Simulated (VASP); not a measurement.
# TaN (P-6m2) in VASP: relaxation of cell and atoms with PBEsol

Aim: the relaxation of cell and atoms of TaN with PBEsol.

All numbers are computed with VASP 6.6.1; they aren't measurements. Logs are shortened: lines on timing, memory, paths and dates and some standing lists are left out, and cuts for length are marked.

## 1. The cell of the first run

It takes space group P-6m2 (No. 187, hexagonal). Conventional cell: a = 2.924 Å, b = 2.924 Å, c = 2.871 Å, α = 90.00°, β = 90.00°, γ = 120.00°. Within 3.0 Å of Ta (site symmetry -6m2) lie 6 N at 2.22 Å and 8 Ta at 2.87 to 2.92 Å. Within 3.0 Å of N (site symmetry -6m2) lie 6 Ta at 2.22 Å and 8 N at 2.87 to 2.92 Å.

## 2. Relaxation of cell and atoms, PBEsol, target pressure 15 GPa, at which the enthalpy is minimised

Input file INCAR:

```
  ALGO = Normal
  EDIFF = 1E-6
  EDIFFG = -0.002
  ENCUT = 600
  GGA = PS
  IBRION = 2
  ISIF = 3
  ISMEAR = -1
  LASPH = T
  LCHARG = F
  LREAL = F
  LWAVE = F
  NELM = 80
  NSW = 100
  PREC = Accurate
  PSTRESS = 150.0
  SIGMA = 0.05
```

Input file KPOINTS:

```
k-points
0
Gamma
  18 18 16
```

Input file POSCAR:

```
TaN
1.0
    2.9239649421      0.0000000000      0.0000000000
   -1.4619824711      2.5322279197      0.0000000000
    0.0000000000      0.0000000000      2.8707764763
Ta N
1 1
Direct
    0.0000000000      0.0000000000      0.5000000000
    0.6666666667      0.3333333333      0.0000000000
```

Potentials or basis: VASP PAW PBE potentials, release 64 (Ta_pv, N).

The run is started by

```
$ cat potpaw_PBE.64/Ta_pv/POTCAR potpaw_PBE.64/N/POTCAR > POTCAR
$ mpirun -np 1 vasp_std > vasp.out
```

OUTCAR:

```text
EDIFF = 1E-6
   EDIFFG = -0.002
   ENCUT = 600
   GGA = PS
   IBRION = 2
   ISIF = 3
   ISMEAR = -1
   LASPH = T
   LREAL = F
   NELM = 80
   NSW = 100
   PREC = Accurate
   PSTRESS = 150.0

 ion  position               nearest neighbor table
   1  0.000  0.000  0.500-   2 2.22   2 2.22   2 2.22   2 2.22   2 2.22   2 2.22
   2  0.667  0.333  0.000-   1 2.22   1 2.22   1 2.22   1 2.22   1 2.22   1 2.22

  LATTYP: Found a hexagonal cell.
 ALAT       =     2.9239649421
 C/A-ratio  =     0.9818094721

  Lattice vectors:

 A1 = (   2.9239649421,   0.0000000000,   0.0000000000)
 A2 = (  -1.4619824711,   2.5322279197,   0.0000000000)
 A3 = (   0.0000000000,   0.0000000000,   2.8707764763)

Analysis of symmetry for initial positions (statically):
=====================================================================
 Subroutine PRICEL returns:
 Original cell was already a primitive cell.

 Routine SETGRP: Setting up the symmetry group for a
 hexagonal supercell.

 Subroutine GETGRP returns: Found 12 space group operations
 (whereof 12 operations were pure point group operations)
 out of a pool of 24 trial point group operations.

The static configuration has the point symmetry D_3h.

Analysis of symmetry for dynamics (positions and initial velocities):
=====================================================================
 Subroutine PRICEL returns:
 Original cell was already a primitive cell.

 Routine SETGRP: Setting up the symmetry group for a
 hexagonal supercell.

 Subroutine GETGRP returns: Found 12 space group operations
 (whereof 12 operations were pure point group operations)
 out of a pool of 24 trial point group operations.

The dynamic configuration has the point symmetry D_3h.

 Subroutine INISYM returns: Found 12 space group operations
 (whereof 12 operations are pure point group operations),
 and found     1 'primitive' translations

----------------------------------------------------------------------------------------

                                     Primitive cell

  volume of cell :      21.2556

  direct lattice vectors                    reciprocal lattice vectors
     2.923964942  0.000000000  0.000000000     0.342001365  0.197454580  0.000000000
    -1.461982471  2.532227920  0.000000000     0.000000000  0.394909160  0.000000000
     0.000000000  0.000000000  2.870776476     0.000000000  0.000000000  0.348337813

  length of vectors
     2.923964942  2.923964942  2.870776476     0.394909160  0.394909160  0.348337813

  position of ions in fractional coordinates (direct lattice)
     0.000000000  0.000000000  0.500000000
     0.666666667  0.333333333  0.000000000

  ion indices of the primitive-cell ions
   primitive index   ion index
                 1           1
                 2           2

----------------------------------------------------------------------------------------

 KPOINTS: k-points

Automatic generation of k-mesh.
 Grid dimensions read from file:
 generate k-points for:   18   18   16

 Generating k-lattice:

  Cartesian coordinates                     Fractional coordinates (reciprocal lattice)
     0.019000076  0.010969699  0.000000000     0.055555556  0.000000000  0.000000000
     0.000000000  0.021939398  0.000000000     0.000000000  0.055555556  0.000000000
     0.000000000  0.000000000  0.021771113     0.000000000  0.000000000  0.062500000

  Length of vectors
     0.021939398  0.021939398  0.021771113

  Shift w.r.t. Gamma in fractional coordinates (k-lattice)
     0.000000000  0.000000000  0.000000000

 Subroutine IBZKPT returns following result:
 ===========================================

 Found    333 irreducible k-points:

 Following reciprocal coordinates:
            Coordinates               Weight
  0.000000  0.000000  0.000000      1.000000
  0.055556 -0.000000  0.000000      6.000000
  0.111111 -0.000000  0.000000      6.000000
  0.166667  0.000000  0.000000      6.000000
  0.222222  0.000000  0.000000      6.000000
  0.277778  0.000000  0.000000      6.000000
[... 16 lines left out ...]
  0.333333  0.111111  0.000000     12.000000
  0.388889  0.111111  0.000000     12.000000
 [... further k-points ...]
   k-points           NKPTS =    333   k-points in BZ     NKDIM =    333   number of bands    NBANDS=     12
   number of dos      NEDOS =    301   number of ions     NIONS =      2
   total plane-waves  NPLWV =  13824
   dimension x,y,z NGX =    24 NGY =   24 NGZ =   24
   dimension x,y,z NGXF=    48 NGYF=   48 NGZF=   48
   ions per type =               1   1
   NGX,Y,Z   is equivalent  to a cutoff of  13.65, 13.65, 13.90 a.u.
   NGXF,Y,Z  is equivalent  to a cutoff of  27.29, 27.29, 27.80 a.u.
 SYSTEM =  unknown system
   PREC   = accura    normal or accurate (medium, high low for compatibility)
   ISTART =      0    job   : 0-new  1-cont  2-samecut
   ICHARG =      2    charge: 1-file 2-atom 10-const
   ISPIN  =      1    spin polarized calculation?
   LNONCOLLINEAR =      F non collinear calculations
   LSORBIT =      F    spin-orbit coupling
   LASPH  =      T    aspherical Exc in radial PAW
   ENCUT  =  600.0 eV  44.10 Ry    6.64 a.u.   5.84  5.84  5.73*2*pi/ulx,y,z
   NELM   =     80;   NELMIN=  2; NELMDL= -5     # of ELM steps
   EDIFF  = 0.1E-05   stopping-criterion for ELM
   LREAL  =      F    real-space projection
   EDIFFG = -.2E-02   stopping-criterion for IOM
   NSW    =    100    number of steps for IOM
   IBRION =      2    ionic relax: 0-MD 1-quasi-New 2-CG
   NFREE  =      1    steps in history (QN), initial steepest desc. (CG)
   ISIF   =      3    stress and relaxation
   ISYM   =      2    0-nonsym 1-usesym 2-fastsym
   POTIM  = 0.5000    time-step for ionic-motion
   TEBEG  =    0.0;   TEEND  =   0.0 temperature during run
   PSTRESS=  150.0 pullay stress
   NELECT =      16.0000    total number of electrons
   NUPDOWN=      -1.0000    fix difference up-down
   EMIN   =  10.00;   EMAX   =-10.00  energy-range for DOS
   EFERMI =   0.00;   METHOD = LEGACY
   ISMEAR =    -1;   SIGMA  =   0.05  broadening in eV -4-tet -1-fermi 0-gaus
   EFERMI_NEDOS =   21; number of points for ismear=-14 and -15
   IALGO  =     38    algorithm
   IMIX   =      4    mixing-type and parameters
     AMIX     =   0.40;   BMIX     =  1.00
     AMIX_MAG =   1.60;   BMIX_MAG =  1.00
  volume/ion in A,a.u.               =      10.63        71.72
  Fermi-wavevector in a.u.,A,eV,Ry     =   1.489213  2.814204 30.174379  2.217754
  Thomas-Fermi vector in A             =   2.602150
   LORBIT       =      0    0 simple, 1 ext, 2 COOP (PROOUT), +10 PAW based schemes
   GGA     = PS    functional components
   LHFCALC =     F    Hartree Fock is set to
   AEXX    =    0.0000 exact exchange contribution
   IVDW    =     0    specifies the selected vdW correction
   LEPSILON=     F    determine dielectric tensor
   LRPA    =     F    only Hartree local field effects (RPA)
 conjugate gradient relaxation of ions
 non-spin polarized calculation
  energy-cutoff  :      600.00
  volume of cell :       21.26
 maximum number of plane-waves:       724
 NGX is ok and might be reduce to    24

--------------------------------------- Ionic step        1  -------------------------------------------

 number of electron      16.0000000 magnetization

 Free energy of the ion-electron system (eV)
  ---------------------------------------------------
  ext. energy  EPLUGINS =         0.00000000
  ---------------------------------------------------
  free energy    TOTEN  =       -23.80803576 eV

  energy without entropy =      -23.80753512  energy(sigma->0) =      -23.80778544

------------------------ aborting loop because EDIFF is reached ----------------------------------------

  FORCE on cell =-STRESS in cart. coord.  units (eV):
  Direction    XX          YY          ZZ          XY          YZ          ZX
  --------------------------------------------------------------------------------------
  -------------------------------------------------------------------------------------
  Total        0.0881488      0.0881488      0.1150662     -0.0000000     -0.0000000      0.0000000
  in kB        6.6443533      6.6443533      8.6732919     -0.0000000     -0.0000000      0.0000000
  external PRESSURE =    -142.6793338 kB  Pullay stress =     150.0000000 kB
[... 93 lines left out ...]
  FREE ENERGIE OF THE ION-ELECTRON SYSTEM (eV)
  ---------------------------------------------------
  free  energy   TOTEN  =       -23.7752296659 eV

  energy  without entropy=      -23.7747336527  energy(sigma->0) =      -23.77498166

  enthalpy is  TOTEN    =       -21.8523622684 eV   P V=        1.9228673975

[... ionic steps 4 to 19 ...]

--------------------------------------- Ionic step       20  -------------------------------------------

 number of electron      15.9999998 magnetization

------------------------ aborting loop because EDIFF is reached ----------------------------------------

  FORCE on cell =-STRESS in cart. coord.  units (eV):
  Direction    XX          YY          ZZ          XY          YZ          ZX
  --------------------------------------------------------------------------------------
  -------------------------------------------------------------------------------------
  Total        1.9194275      1.9194275      1.9250469     -0.0000000      0.0000000      0.0000000
  in kB      149.9925838    149.9925838    150.4317117     -0.0000000      0.0000000      0.0000000
  external PRESSURE =       0.1389598 kB  Pullay stress =     150.0000000 kB
[... 61 lines left out ...]
  enthalpy is  TOTEN    =       -21.8525938598 eV   P V=        1.9195199807

--------------------------------------- Ionic step       22  -------------------------------------------

 number of electron      15.9999998 magnetization

 Free energy of the ion-electron system (eV)
  ---------------------------------------------------
  ext. energy  EPLUGINS =         0.00000000
  ---------------------------------------------------
  free energy    TOTEN  =       -23.77228529 eV

  energy without entropy =      -23.77179537  energy(sigma->0) =      -23.77204033

 E-fermi :   8.5772     XC(G=0): -13.7797

 val. band max:        8.5265285969   @ k =   0.0000   0.0000   0.4375
 cond. band min:       8.6124715566   @ k =   0.0556  -0.0000   0.5000
 fundamental gap:      0.0859429598
 Fermi energy:         8.5772444763

 k-point     1 :       0.0000    0.0000    0.0000
  band No.  band energies     occupation
      1     -26.0243      2.00000
      2     -25.7177      2.00000
      3     -25.7177      2.00000
      4      -9.4960      2.00000
      5       3.8592      2.00000
      6       3.8592      2.00000
      7       4.1465      2.00000
      8       5.6359      2.00000
      9      11.2441      0.00000
     10      12.4349      0.00000
     11      12.4349      0.00000
     12      12.8852      0.00000
[... 331 lines left out ...]
 k-point    24 :       0.3889    0.1111    0.0000
  band No.  band energies     occupation
      1     -26.8908      2.00000
      2     -26.0850      2.00000
      3     -25.8463      2.00000
      4      -6.9438      2.00000
      5       0.2389      2.00000
      6       3.2077      2.00000
      7       4.1994      2.00000
      8       6.2234      2.00000
      9      11.0199      0.00000
     10      11.9135      0.00000
     11      13.5492      0.00000
     12      15.0387      0.00000

 [... further k-points ...]

------------------------ aborting loop because EDIFF is reached ----------------------------------------

  FORCE on cell =-STRESS in cart. coord.  units (eV):
  Direction    XX          YY          ZZ          XY          YZ          ZX
  --------------------------------------------------------------------------------------
  -------------------------------------------------------------------------------------
  Total        1.9204837      1.9204837      1.9231982     -0.0000000      0.0000000      0.0000000
  in kB      150.0619236    150.0619237    150.2740224     -0.0000000      0.0000000      0.0000000
  external PRESSURE =       0.1326232 kB  Pullay stress =     150.0000000 kB
[... 17 lines left out ...]
  FREE ENERGIE OF THE ION-ELECTRON SYSTEM (eV)
  ---------------------------------------------------
  free  energy   TOTEN  =       -23.7722852864 eV

  energy  without entropy=      -23.7717953711  energy(sigma->0) =      -23.77204033

  enthalpy is  TOTEN    =       -21.8525940497 eV   P V=        1.9196912367

 reached required accuracy - stopping structural energy minimisation
```

Wall time 3.3 min (1 thread of Intel Xeon 6975P-C (Granite Rapids), shared host); peak memory 0.25 GiB.

What came out:

* Free energy: -23.7723 eV
* Relaxed volume: 10.25 Å³/atom
* Relaxed cell: a = 2.886 Å, b = 2.886 Å, c = 2.842 Å, α = 90.00°, β = 90.00°, γ = 120.00°
* Space group after relaxing (to 0.1 Å): P-6m2 (No. 187)
* Energy change on relaxing (the run minimises the enthalpy): +17.9 meV/atom
* Ionic steps: 22
* Pressure after relaxing: 15.0 GPa
* Band gap on the k mesh: zero (bands 8 and 9 overlap by 0.46 eV)

The path:
```tsv
step	energy change (eV)	largest force (eV/Å)	pressure (GPa)	volume (Å³)
1	0.0000	0.0000	0.73	21.26
2	0.5479	0.0000	70.54	18.48
3	0.0328	0.0000	14.34	20.54
4	0.0354	0.0000	14.89	20.51
5	0.0367	0.0000	15.22	20.50
6	0.0374	0.0000	15.25	20.49
7	0.0369	0.0000	15.23	20.49
8	0.0370	0.0000	15.23	20.49
9	0.0371	0.0000	15.25	20.49
10	0.0370	0.0000	15.24	20.49
11	0.0337	0.0000	14.55	20.53
12	0.0360	0.0000	14.99	20.50
13	0.0360	0.0000	15.02	20.50
14	0.0360	0.0000	15.03	20.50
15	0.0359	0.0000	15.04	20.50
16	0.0357	0.0000	14.99	20.50
17	0.0359	0.0000	15.01	20.50
18	0.0359	0.0000	15.01	20.50
19	0.0359	0.0000	15.01	20.50
20	0.0359	0.0000	15.01	20.50
21	0.0359	0.0000	15.01	20.50
22	0.0358	0.0000	15.01	20.50
```

Final structure:
```
Ta N
1.0
     2.88650    0.00000    0.00000
    -1.44325    2.49978    0.00000
     0.00000    0.00000    2.84169
Ta N
1 1
Direct
  0.00000 0.00000 0.50000
  0.66667 0.33333 0.00000
```

Levels at points of the mesh, in eV from the Fermi level:
```
           k point  band 6  band 7  band 8  band 9  band 10  band 11
(0.00, 0.00, 0.00)   -4.72   -4.43   -2.94    2.67     3.86     3.86
(0.50, 0.00, 0.00)   -5.44   -3.67   -3.19    3.22     4.42     5.53
(0.00, 0.00, 0.50)   -3.85   -3.85   -0.08   -0.08     2.59     3.52
(0.50, 0.00, 0.50)   -6.35   -5.92   -0.21    4.56     5.82     6.55
```

Caveat: the cell is relaxed towards a set pressure, so the run minimises the enthalpy, not the energy; the PAW data sets were made with another functional, which shifts forces and pressure a little; spin-orbit coupling is left out, which moves the levels of the heavy elements.

The gap in the log of VASP goes by the Fermi energy; the results here count the filled bands.